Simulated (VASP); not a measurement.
The system is TiNi.

```
Ti Ni
1.0
     2.88370    0.00000    0.00000
     0.00000    4.10620    0.00000
    -0.64457    0.00000    4.62268
Ti Ni
2 2
Cartesian
  0.7230 3.0796 3.3209
  1.5161 1.0266 1.3017
  2.2402 1.0266 3.8146
  -0.0011 3.0796 0.8080
```

| Item | Value |
| --- | --- |
| Program | VASP 6.6.1 |
| Task | relaxation of cell and atoms |
| Functional | LDA |
| Potentials or basis | VASP PAW LDA potentials, release 64 (Ti_sv, Ni) |
| Cutoff | 600 eV |
| k mesh | 14 × 10 × 8 |
| Occupations | methfessel-paxton, width 0.1 eV |
| Spin | no spin polarisation |

At the start: pressure -11.2 GPa; volume 13.68 Å³/atom.

Question: How do energy, volume and symmetry change on relaxing?

Answer: Over 38 steps the energy falls by 39.0 meV/atom and the volume is 12.86 Å³/atom (-6.0 %); space group P2_1/m (No. 11, to 0.1 Å) before and after.

Step by step:
```
step  energy change (eV)  largest force (eV/Å)  pressure (GPa)  volume (Å³)
   1              0.0000                0.1902          -11.18        54.74
   2              0.0419                0.5602           16.71        47.51
   3             -0.1376                0.1617           -0.06        51.19
   4             -0.1376                0.1679            0.16        51.12
   5             -0.1422                0.0773            0.13        51.10
   6             -0.1441                0.0968            0.13        51.06
   7             -0.1441                0.0820            0.22        51.07
   8             -0.1455                0.0774           -0.15        51.20
   9             -0.1466                0.0756           -0.94        51.50
  10             -0.1471                0.0692           -0.92        51.47
  11             -0.1482                0.0662           -0.35        51.39
  12             -0.1475                0.1361            0.66        51.21
  13             -0.1484                0.0861           -0.03        51.33
  14             -0.1489                0.0771           -0.04        51.31
  15             -0.1503                0.0575            0.22        51.26
  16             -0.1517                0.0515            0.62        51.14
  17             -0.1525                0.0391           -0.11        51.35
  18             -0.1525                0.0388           -0.19        51.38
  19             -0.1528                0.0337           -0.27        51.39
  20             -0.1535                0.0246           -0.27        51.42
  21             -0.1543                0.0249           -0.38        51.47
  22             -0.1547                0.0286            0.21        51.30
  23             -0.1547                0.0291            0.15        51.29
  24             -0.1547                0.0298            0.29        51.27
  25             -0.1550                0.0251            0.38        51.25
  26             -0.1553                0.0327            0.49        51.22
  27             -0.1556                0.0431           -0.09        51.40
  28             -0.1556                0.0435           -0.11        51.40
  29             -0.1558                0.0290           -0.09        51.41
  30             -0.1560                0.0120           -0.05        51.44
  31             -0.1560                0.0103           -0.11        51.41
  32             -0.1560                0.0054            0.31        51.32
  33             -0.1560                0.0078            0.14        51.37
  34             -0.1560                0.0080            0.20        51.37
  35             -0.1560                0.0087            0.22        51.39
  36             -0.1560                0.0095            0.13        51.40
  37             -0.1560                0.0052            0.10        51.41
  38             -0.1560                0.0074           -0.03        51.43
```

Final structure:
```
CELL_PARAMETERS angstrom
2.85960 0.00000 -0.12286
0.00000 3.93009 0.00000
-0.83438 0.00000 4.61242
ATOMIC_POSITIONS crystal
Ti 0.38301 0.75000 0.71526
Ti 0.61699 0.25000 0.28474
Ni 0.93402 0.25000 0.82887
Ni 0.06598 0.75000 0.17113
```

Time and hardware: the LDA cell relaxation behind this (4 atoms in its input) took 47 min of wall time on 2 MPI ranks of AMD EPYC 9R45 (Zen 5). Launch command: `mpirun -np 2 vasp_std > vasp.out`. The host was shared, so the time is rough.
